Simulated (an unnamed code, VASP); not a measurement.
**BaCaS2 in VASP and in the unnamed code**

Contents of INCAR:

```
  ALGO = Normal
  EDIFF = 1E-6
  ENCUT = 520
  GGA = PE
  ISIF = 2
  ISMEAR = 0
  LASPH = True
  LCHARG = False
  LREAL = False
  LWAVE = False
  NBANDS = 24
  NELM = 100
  PREC = Accurate
  SIGMA = 0.01
```

The input KPOINTS:

```
k-points
0
Gamma
  6 6 4
```

File POSCAR:

```
BaCaS2
1.0
    4.3392175919      0.0000000000      0.0000000000
    0.0000000000      4.3392175919      0.0000000000
    0.0000000000      0.0000000000      6.1264834477
Ca S Ba
1 2 1
Direct
    0.0000000000      0.0000000000      0.0000000000
    0.0000000000      0.0000000000      0.5000000000
    0.5000000000      0.5000000000      0.0000000000
    0.5000000000      0.5000000000      0.5000000000
```

Input for the unnamed code:

```yaml
crystal:
  lattice:
    - [4.3392175919, 0.0, 0.0]
    - [0.0, 4.3392175919, 0.0]
    - [0.0, 0.0, 6.1264834477]
  atoms:
    - { symbol: Ca, position: [0.0, 0.0, 0.0] }
    - { symbol: S, position: [0.0, 0.0, 0.5] }
    - { symbol: Ba, position: [0.5, 0.5, 0.5] }
    - { symbol: S, position: [0.5, 0.5, 0.0] }
kpoints:
  mp_grid: { grid: [6, 6, 4] }
hamiltonian:
  xc: pbe
scf:
  occupations: { method: fixed }
  n_extra_bands: 5
output:
  forces: true
  stress: true
  eigenvalues: true
```

Alike in both runs: task single point; functional PBE; k mesh 6 × 6 × 4; no spin polarisation.

```csv
,VASP,unnamed code
version,VASP 6.6.1,unnamed code
potentials or method,"VASP PAW PBE potentials, release 64 (Ca_sv, S, Ba_sv)","plane waves, PAW"
plane-wave cutoff (eV),520,420
occupations,"gaussian, width 0.01 eV",fixed
valence electrons in the cell,32,32
```

The unnamed code gave:

| Property | Result |
| --- | --- |
| gap on the k mesh at the Fermi level (eV) | 2.23 |
| pressure (GPa) | 0.0 |

Task: Which values does VASP return?

Result: gap on the k mesh at the Fermi level (eV): 2.15; pressure (GPa): 0.5.

Spin-orbit coupling is off throughout.

How long it took:

- unnamed code: 2 s of wall time on 2 threads of an Arm Neoverse V2, started by `dft run input.yaml --threads 2 --pin off --max-ram 2764MiB --backend cpu --events-out ev --progress --plain --runs-dir out`.

Each time is that of a single run on a host shared with other jobs, which can slow it. A time includes anything else that the run computed. The unnamed code was a development build. These times show the scale of the cost.
